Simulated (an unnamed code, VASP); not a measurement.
Two plane-wave programs on AlN

```xyz
4
Lattice="3.1449 0.0000 0.0000 -1.5725 2.7236 0.0000 0.0000 0.0000 4.9525" Properties=species:S:1:pos:R:3 pbc="T T T"
Al    0.0000    1.8157   -0.0074
Al    1.5725    0.9079    2.4688
N     0.0000    1.8157    1.8993
N     1.5725    0.9079    4.3755
```

Change from the starting cell: strained cell.

Alike in both runs: functional PBEsol; k mesh 9 × 9 × 4; occupations gaussian, width 0.02 eV; no spin polarisation.

The unnamed code relaxed the structure, and its values are those at the end. VASP's run is a single point on that final structure, the one shown.

|  | VASP | unnamed code |
| --- | --- | --- |
| version | VASP 6.6.1 | unnamed code |
| potentials or method | VASP PAW PBE potentials, release 64 (Al, N) | scalar-relativistic, plane waves, PAW |
| plane-wave cutoff (eV) | 600 | 600 |
| valence electrons in the cell | 16 | 16 |

The unnamed code gave:

| Property | Result |
| --- | --- |
| gap on the k mesh at the Fermi level (eV) | 3.89 |
| least direct gap on the mesh (eV) | 3.89 |
| pressure (GPa) | -2.9 |

Q: Estimate VASP's values.

A: gap on the k mesh at the Fermi level (eV): 3.91; least direct gap on the mesh (eV): 3.91; pressure (GPa): -3.1.

VASP's potentials were made for PBE, not for PBEsol. The unnamed code's warnings: stress scf threshold loose.

Time and hardware:

|  | unnamed code | VASP |
| --- | --- | --- |
| wall time | 3.3 s | not given |
| run on | 4 threads | 1 core |
| processor | Intel Xeon Platinum 8259CL (Skylake/Cascade Lake) | Intel Xeon 8259CL |
| launch command | `dft run input.yaml --threads 4 --pin off --max-ram 10240MiB --backend cpu --events-out ev --progress --plain --runs-dir out` | `mpirun -np 1 vasp_std > vasp.out` |

Each run was timed once on a host shared with other jobs, which can slow it. The unnamed code's time covers its whole relaxation, of 3 steps. The unnamed code was a development build.
